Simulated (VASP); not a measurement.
Input of a VASP 6.6.1 run:

Contents of INCAR:

```
PREC = Accurate
ENCUT = 500
EDIFF = 1E-7
ISMEAR = 0
SIGMA = 0.02
LREAL = F
LASPH = T
NELM = 120
ALGO = Normal
ISIF = 4
LWAVE = F
LCHARG = F
GGA = PE
IBRION = 2
NSW = 50
EDIFFG = -0.01
GGA_COMPAT = F
NELMIN = 4
```

The input KPOINTS:

```
regular mesh
0
Gamma
  10 10 4
```

Contents of POSCAR:

```
AlB3P4
1.0
    3.4126319924      0.0000000000      0.0000000000
    0.0000000000      3.4126319924      0.0000000000
    0.0000000000      0.0000000000     10.0189168490
Al B P
1 3 4
Direct
    0.0000000000      0.0000000000      0.0000000000
    0.5000000000      0.5000000000      0.7275422573
    0.0000000000      0.0000000000      0.5000000000
    0.5000000000      0.5000000000      0.2724577427
    0.0000000000      0.5000000000      0.6137232653
    0.5000000000      0.0000000000      0.3862767347
    0.0000000000      0.5000000000      0.1604257658
    0.5000000000      0.0000000000      0.8395742342
```

Potentials or basis: VASP PAW PBE potentials, release 64 (Al, B, P).

The run is started by

```sh
$ cat potpaw_PBE.64/Al/POTCAR potpaw_PBE.64/B/POTCAR potpaw_PBE.64/P/POTCAR > POTCAR
$ mpirun -np 1 vasp_std > vasp.out
```

**Question.** What does it give for the band gap on the k mesh?

**Answer.** 0.66 eV (least direct gap 0.74 eV).

Forces in eV/Å, atoms in the order of the input:
```
Al   0.000  0.000  0.000
B    0.000  0.000  0.007
B    0.000  0.000  0.000
B    0.000  0.000 -0.007
P    0.000  0.000  0.006
P    0.000  0.000 -0.006
P    0.000  0.000 -0.003
P    0.000  0.000  0.003
```

Caveat: semilocal functionals underestimate gaps, and a narrow one can read as zero. A k mesh can miss the band edges.

Cost: the PBE cell relaxation behind this (8 atoms in its input) took 6.3 min of wall time on one MPI rank of virtual AMD Turin. The host was shared with other jobs, which can slow a run.
